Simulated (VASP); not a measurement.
Set up this calculation in VASP 6.6.1, as the native input.

- Task: single point
- Functional: PBE
- Potentials or basis: VASP PAW PBE potentials, release 64 (Si, Se)
- Cutoff: 500 eV
- k mesh: 8 × 8 × 8
- Occupations: gaussian, width 0.1 eV
- Spin: no spin polarisation
- Dipole correction: no
- Further INCAR settings: ALGO = Normal; EDIFF = 1e-06; NBANDS = 22

The structure of SiSe4 lies in POSCAR:

```
SiSe4
1.0
   -3.1614457038      3.1614457038      3.1614457038
    3.1614457038     -3.1614457038      3.1614457038
    3.1614457038      3.1614457038     -3.1614457038
Si Se
1 4
Direct
    0.0000000000      0.0000000000      0.0000000000
    0.4231208873      0.4231208873      0.4231208873
    0.5768791127      0.0000000000      0.0000000000
    0.0000000000      0.0000000000      0.5768791127
    0.0000000000      0.5768791127      0.0000000000
```

One way to write it, as run:

INCAR

```
  PREC = Accurate
  ENCUT = 500
  EDIFF = 1E-6
  ISMEAR = 0
  SIGMA = 0.1
  LREAL = False
  LASPH = True
  NELM = 120
  ALGO = Normal
  ISIF = 2
  LWAVE = False
  LCHARG = False
  GGA = PE
  NBANDS = 22
  GGA_COMPAT = False
```

KPOINTS

```
Automatic mesh
0
Gamma
  8 8 8
```

Potentials or basis: VASP PAW PBE potentials, release 64 (Si, Se).

Launch:

```bash
$ cat potpaw_PBE.64/Si/POTCAR potpaw_PBE.64/Se/POTCAR > POTCAR
$ mpirun -np 1 vasp_std > vasp.out
```

Results of the run:

| Quantity | Value |
| --- | --- |
| Pressure | 0.1 GPa |
| Largest force | 0.024 eV/Å |
| Band gap on the k mesh | zero (bands 14 and 15 overlap by 2.41 eV) |

Run time: 100 s on 1 thread of Intel(R) Xeon(R) Processor (Emerald Rapids) (shared host), peak memory 0.26 GiB.
